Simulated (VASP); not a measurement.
# Ho3O (Pm-3m) in VASP: single point with PBE

Aim: the single point of Ho3O with PBE.

Program: VASP 6.6.1. These are calculated values, not measurements. Logs are shortened: lines on timing, memory, paths and dates and some standing lists are left out, and cuts for length are marked.

### Step 1. The cell of the first run

It takes space group Pm-3m (No. 221, cubic). The conventional cell has a = 4.570 Å, b = 4.570 Å, c = 4.570 Å, α = 90.00°, β = 90.00°, γ = 90.00°. Ho (site symmetry 4/mmm) has 8 Ho at 3.23 Å and 4 O at 3.23 Å within 4.3 Å. O (site symmetry m-3m) has 12 Ho at 3.23 Å within 4.3 Å.

The cell was generated, and may not be a known phase.

### Step 2. Single point, PBE

INCAR reads:

```
  PREC = Accurate
  ENCUT = 800
  EDIFF = 1E-6
  ISMEAR = 0
  SIGMA = 0.1
  LREAL = False
  LASPH = True
  NELM = 300
  ALGO = All
  ISIF = 2
  LWAVE = False
  LCHARG = False
  GGA = PE
  NBANDS = 42
  GGA_COMPAT = False
  LMAXMIX = 6
  ISEARCH = 1
  KPAR = 4
```

KPOINTS reads:

```
regular mesh
0
Gamma
  4 4 4
```

POSCAR reads:

```
Ho3O
1.0
    4.5698388440      0.0000000000      0.0000000000
    0.0000000000      4.5698388440      0.0000000000
    0.0000000000      0.0000000000      4.5698388440
Ho O
3 1
Direct
    0.0000000000      0.5000000000      0.5000000000
    0.5000000000      0.5000000000      0.0000000000
    0.5000000000      0.0000000000      0.5000000000
    0.0000000000      0.0000000000      0.0000000000
```

Potentials or basis: VASP PAW PBE potentials, release 64 (Ho, O).

Run with:

```
cat potpaw_PBE.64/Ho/POTCAR potpaw_PBE.64/O/POTCAR > POTCAR
mpirun -np 4 vasp_std > vasp.out
```

OUTCAR:

```text
PREC = Accurate
   ENCUT = 800
   EDIFF = 1E-6
   ISMEAR = 0
   LREAL = False
   LASPH = True
   NELM = 300
   ISIF = 2
   GGA = PE

 ion  position               nearest neighbor table
   1  0.000  0.500  0.500-   2 3.23   3 3.23   2 3.23   3 3.23   2 3.23   3 3.23   2 3.23   3 3.23

   2  0.500  0.500  0.000-   1 3.23   3 3.23   1 3.23   3 3.23   3 3.23   3 3.23   1 3.23   1 3.23

   3  0.500  0.000  0.500-   1 3.23   2 3.23   2 3.23   1 3.23   2 3.23   2 3.23   1 3.23   1 3.23

   4  0.000  0.000  0.000-

  LATTYP: Found a simple cubic cell.
 ALAT       =     4.5698388440

  Lattice vectors:

 A1 = (   4.5698388440,   0.0000000000,   0.0000000000)
 A2 = (   0.0000000000,   4.5698388440,   0.0000000000)
 A3 = (   0.0000000000,   0.0000000000,   4.5698388440)

Analysis of symmetry for initial positions (statically):
=====================================================================
 Subroutine PRICEL returns:
 Original cell was already a primitive cell.

 Routine SETGRP: Setting up the symmetry group for a
 simple cubic supercell.

 Subroutine GETGRP returns: Found 48 space group operations
 (whereof 48 operations were pure point group operations)
 out of a pool of 48 trial point group operations.

The static configuration has the point symmetry O_h .

Analysis of symmetry for dynamics (positions and initial velocities):
=====================================================================
 Subroutine PRICEL returns:
 Original cell was already a primitive cell.

 Routine SETGRP: Setting up the symmetry group for a
 simple cubic supercell.

 Subroutine GETGRP returns: Found 48 space group operations
 (whereof 48 operations were pure point group operations)
 out of a pool of 48 trial point group operations.

The dynamic configuration has the point symmetry O_h .

 Subroutine INISYM returns: Found 48 space group operations
 (whereof 48 operations are pure point group operations),
 and found     1 'primitive' translations

----------------------------------------------------------------------------------------

                                     Primitive cell

  volume of cell :      95.4339

  direct lattice vectors                    reciprocal lattice vectors
     4.569838844  0.000000000  0.000000000     0.218826097  0.000000000  0.000000000
     0.000000000  4.569838844  0.000000000     0.000000000  0.218826097  0.000000000
     0.000000000  0.000000000  4.569838844     0.000000000  0.000000000  0.218826097

  length of vectors
     4.569838844  4.569838844  4.569838844     0.218826097  0.218826097  0.218826097

  position of ions in fractional coordinates (direct lattice)
     0.000000000  0.500000000  0.500000000
     0.500000000  0.500000000  0.000000000
     0.500000000  0.000000000  0.500000000
     0.000000000  0.000000000  0.000000000

  ion indices of the primitive-cell ions
   primitive index   ion index
                 1           1
                 2           2
                 3           3
                 4           4

----------------------------------------------------------------------------------------

 KPOINTS: regular mesh

Automatic generation of k-mesh.
 Grid dimensions read from file:
 generate k-points for:    4    4    4

 Generating k-lattice:

  Cartesian coordinates                     Fractional coordinates (reciprocal lattice)
     0.054706524  0.000000000  0.000000000     0.250000000  0.000000000  0.000000000
     0.000000000  0.054706524  0.000000000     0.000000000  0.250000000  0.000000000
     0.000000000  0.000000000  0.054706524     0.000000000  0.000000000  0.250000000

  Length of vectors
     0.054706524  0.054706524  0.054706524

  Shift w.r.t. Gamma in fractional coordinates (k-lattice)
     0.000000000  0.000000000  0.000000000

 Subroutine IBZKPT returns following result:
 ===========================================

 Found     10 irreducible k-points:

 Following reciprocal coordinates:
            Coordinates               Weight
  0.000000  0.000000  0.000000      1.000000
  0.250000  0.000000  0.000000      6.000000
  0.500000  0.000000  0.000000      3.000000
  0.250000  0.250000  0.000000     12.000000
  0.500000  0.250000  0.000000     12.000000
  0.500000  0.500000  0.000000      3.000000
  0.250000  0.250000  0.250000      8.000000
  0.500000  0.250000  0.250000     12.000000
  0.500000  0.500000  0.250000      6.000000
  0.500000  0.500000  0.500000      1.000000
   k-points           NKPTS =     10   k-points in BZ     NKDIM =     10   number of bands    NBANDS=     42
   number of dos      NEDOS =    301   number of ions     NIONS =      4
   total plane-waves  NPLWV =  74088
   dimension x,y,z NGX =    42 NGY =   42 NGZ =   42
   dimension x,y,z NGXF=    84 NGYF=   84 NGZF=   84
   ions per type =               3   1
   NGX,Y,Z   is equivalent  to a cutoff of  15.28, 15.28, 15.28 a.u.
   NGXF,Y,Z  is equivalent  to a cutoff of  30.56, 30.56, 30.56 a.u.
 SYSTEM =  unknown system
   PREC   = accura    normal or accurate (medium, high low for compatibility)
   ISTART =      0    job   : 0-new  1-cont  2-samecut
   ICHARG =      2    charge: 1-file 2-atom 10-const
   ISPIN  =      1    spin polarized calculation?
   LNONCOLLINEAR =      F non collinear calculations
   LSORBIT =      F    spin-orbit coupling
   LASPH  =      T    aspherical Exc in radial PAW
   ENCUT  =  800.0 eV  58.80 Ry    7.67 a.u.  10.54 10.54 10.54*2*pi/ulx,y,z
   NELM   =    300;   NELMIN=  2; NELMDL= -5     # of ELM steps
   EDIFF  = 0.1E-05   stopping-criterion for ELM
   LREAL  =      F    real-space projection
   EDIFFG = 0.1E-04   stopping-criterion for IOM
   NSW    =      0    number of steps for IOM
   IBRION =     -1    ionic relax: 0-MD 1-quasi-New 2-CG
   NFREE  =      0    steps in history (QN), initial steepest desc. (CG)
   ISIF   =      2    stress and relaxation
   ISYM   =      2    0-nonsym 1-usesym 2-fastsym
   POTIM  = 0.5000    time-step for ionic-motion
   TEBEG  =    0.0;   TEEND  =   0.0 temperature during run
   PSTRESS=    0.0 pullay stress
   NELECT =      69.0000    total number of electrons
   NUPDOWN=      -1.0000    fix difference up-down
   EMIN   =  10.00;   EMAX   =-10.00  energy-range for DOS
   EFERMI =   0.00;   METHOD = LEGACY
   ISMEAR =     0;   SIGMA  =   0.10  broadening in eV -4-tet -1-fermi 0-gaus
   EFERMI_NEDOS =   21; number of points for ismear=-14 and -15
   IALGO  =     58    algorithm
   IMIX   =      4    mixing-type and parameters
     AMIX     =   0.40;   BMIX     =  1.00
     AMIX_MAG =   1.60;   BMIX_MAG =  1.00
  volume/ion in A,a.u.               =      23.86       161.00
  Fermi-wavevector in a.u.,A,eV,Ry     =   1.469345  2.776659 29.374616  2.158973
  Thomas-Fermi vector in A             =   2.584733
   LORBIT       =      0    0 simple, 1 ext, 2 COOP (PROOUT), +10 PAW based schemes
   GGA     = PE    functional components
   LHFCALC =     F    Hartree Fock is set to
   AEXX    =    0.0000 exact exchange contribution
   IVDW    =     0    specifies the selected vdW correction
   LEPSILON=     F    determine dielectric tensor
   LRPA    =     F    only Hartree local field effects (RPA)
 non-spin polarized calculation
 Gauss-broadening in eV      SIGMA  =   0.10
  energy-cutoff  :      800.00
  volume of cell :       95.43
 maximum number of plane-waves:      4945
   NGX = 21   NGY = 21   NGZ = 21

 number of electron      69.0000021 magnetization

 Free energy of the ion-electron system (eV)
  ---------------------------------------------------
  ext. energy  EPLUGINS =         0.00000000
  ---------------------------------------------------
  free energy    TOTEN  =       -17.62516432 eV

  energy without entropy =      -17.14705944  energy(sigma->0) =      -17.38611188

 E-fermi :   2.8709     XC(G=0): -10.3826

 val. band max:        2.8717460179   @ k =   0.0000   0.0000   0.0000
 cond. band min:       2.8737297865   @ k =   0.2500   0.2500   0.2500
 fundamental gap:      0.0019837686
 Fermi energy:         2.8708781081

 k-point     1 :       0.0000    0.0000    0.0000
  band No.  band energies     occupation
      1     -43.8900      2.00000
      2     -43.7177      2.00000
      3     -43.7177      2.00000
      4     -19.7650      2.00000
      5     -19.7650      2.00000
      6     -19.7650      2.00000
[... 34 lines left out ...]
     41       2.8993      0.70678
     42       2.9180      0.52443

 k-point     2 :       0.2500    0.0000    0.0000
  band No.  band energies     occupation
      1     -43.8682      2.00000
      2     -43.7397      2.00000
      3     -43.7175      2.00000
      4     -19.6828      2.00000
      5     -19.6828      2.00000
      6     -19.6408      2.00000
[... 34 lines left out ...]
     41       3.2683      0.00000
     42       3.2818      0.00000

 k-point     3 :       0.5000    0.0000    0.0000
  band No.  band energies     occupation
      1     -43.8327      2.00000
      2     -43.7753      2.00000
      3     -43.7172      2.00000
      4     -19.5682      2.00000
      5     -19.5682      2.00000
      6     -19.3590      2.00000
[... 34 lines left out ...]
     41       3.6781      0.00000
     42       4.3480      0.00000

 k-point     4 :       0.2500    0.2500    0.0000
  band No.  band energies     occupation
      1     -43.8487      2.00000
      2     -43.7463      2.00000
      3     -43.7300      2.00000
      4     -19.7441      2.00000
      5     -19.5953      2.00000
      6     -19.4462      2.00000
[... 34 lines left out ...]
     41       3.5703      0.00000
     42       3.6037      0.00000

 k-point     5 :       0.5000    0.2500    0.0000
  band No.  band energies     occupation
      1     -43.8157      2.00000
      2     -43.7750      2.00000
      3     -43.7340      2.00000
      4     -19.6427      2.00000
      5     -19.5759      2.00000
      6     -19.4645      2.00000
[... 34 lines left out ...]
     41       4.1613      0.00000
     42       4.4122      0.00000

 k-point     6 :       0.5000    0.5000    0.0000
  band No.  band energies     occupation
      1     -43.7748      2.00000
      2     -43.7747      2.00000
      3     -43.7747      2.00000
      4     -19.7041      2.00000
      5     -19.7000      2.00000
      6     -19.2366      2.00000
[... 34 lines left out ...]
     41       4.1493      0.00000
     42       4.7203      0.00000

 k-point     7 :       0.2500    0.2500    0.2500
  band No.  band energies     occupation
      1     -43.8324      2.00000
      2     -43.7460      2.00000
      3     -43.7460      2.00000
      4     -19.8588      2.00000
      5     -19.4877      2.00000
      6     -19.4877      2.00000
[... 34 lines left out ...]
     41       3.4199      0.00000
     42       3.8449      0.00000

 k-point     8 :       0.5000    0.2500    0.2500
  band No.  band energies     occupation
      1     -43.8035      2.00000
      2     -43.7747      2.00000
      3     -43.7458      2.00000
      4     -19.8632      2.00000
      5     -19.5912      2.00000
      6     -19.5292      2.00000
[... 34 lines left out ...]
     41       3.9997      0.00000
     42       4.1419      0.00000

 k-point     9 :       0.5000    0.5000    0.2500
  band No.  band energies     occupation
      1     -43.7744      2.00000
      2     -43.7744      2.00000
      3     -43.7744      2.00000
      4     -19.9696      2.00000
      5     -19.6960      2.00000
      6     -19.5527      2.00000
[... 34 lines left out ...]
     41       3.7214      0.00000
     42       4.8548      0.00000

 k-point    10 :       0.5000    0.5000    0.5000
  band No.  band energies     occupation
      1     -43.7740      2.00000
      2     -43.7740      2.00000
      3     -43.7740      2.00000
      4     -20.1355      2.00000
      5     -19.6880      2.00000
      6     -19.6880      2.00000
[... 34 lines left out ...]
     41       3.0829      0.00272
     42       5.4474      0.00000

------------------------ aborting loop because EDIFF is reached ----------------------------------------

  FORCE on cell =-STRESS in cart. coord.  units (eV):
  Direction    XX          YY          ZZ          XY          YZ          ZX
  --------------------------------------------------------------------------------------
  -------------------------------------------------------------------------------------
  Total       -1.8336234     -1.8336234     -1.8336234      0.0000000     -0.0000000      0.0000000
  in kB      -30.7835051    -30.7835051    -30.7835051      0.0000000     -0.0000000      0.0000000
  external PRESSURE =     -30.7835051 kB  Pullay stress =       0.0000000 kB

 VOLUME and BASIS-vectors are now :
 -----------------------------------------------------------------------------
  energy-cutoff  :      800.00
  volume of cell :       95.43
      direct lattice vectors                 reciprocal lattice vectors
     4.569838844  0.000000000  0.000000000     0.218826097  0.000000000  0.000000000
     0.000000000  4.569838844  0.000000000     0.000000000  0.218826097  0.000000000
     0.000000000  0.000000000  4.569838844     0.000000000  0.000000000  0.218826097

 POSITION                                       TOTAL-FORCE (eV/Angst)
 -----------------------------------------------------------------------------------
      0.00000      2.28492      2.28492         0.000000      0.000000      0.000000
      2.28492      2.28492      0.00000         0.000000      0.000000      0.000000
      2.28492      0.00000      2.28492         0.000000      0.000000      0.000000
      0.00000      0.00000      0.00000         0.000000      0.000000      0.000000
 -----------------------------------------------------------------------------------
    total drift:                                0.000000     -0.000000     -0.000000

  FREE ENERGIE OF THE ION-ELECTRON SYSTEM (eV)
  ---------------------------------------------------
  free  energy   TOTEN  =       -17.6251643186 eV

  energy  without entropy=      -17.1470614502  energy(sigma->0) =      -17.38611288
```

It took 14 min on 4 MPI ranks of Intel Xeon Platinum 8259CL at 2.50GHz (Skylake/Cascade Lake), shared host; peak memory 0.34 GiB.

Results:

| Property | Result |
| --- | --- |
| Free energy | -17.6252 eV |
| Pressure | -3.1 GPa |
| Band gap on the k mesh | zero (an odd number of electrons rules out a gap without spin polarisation) |

Caveat: the cell stands under tension; spin-orbit coupling is left out, which moves the levels of the heavy elements; the run has no spin polarisation; semilocal functionals describe open f shells poorly, which spoils levels, moments and volumes. With open d or f shells a metallic result of PBE can be an artefact of self-interaction; +U or a hybrid may open a gap.
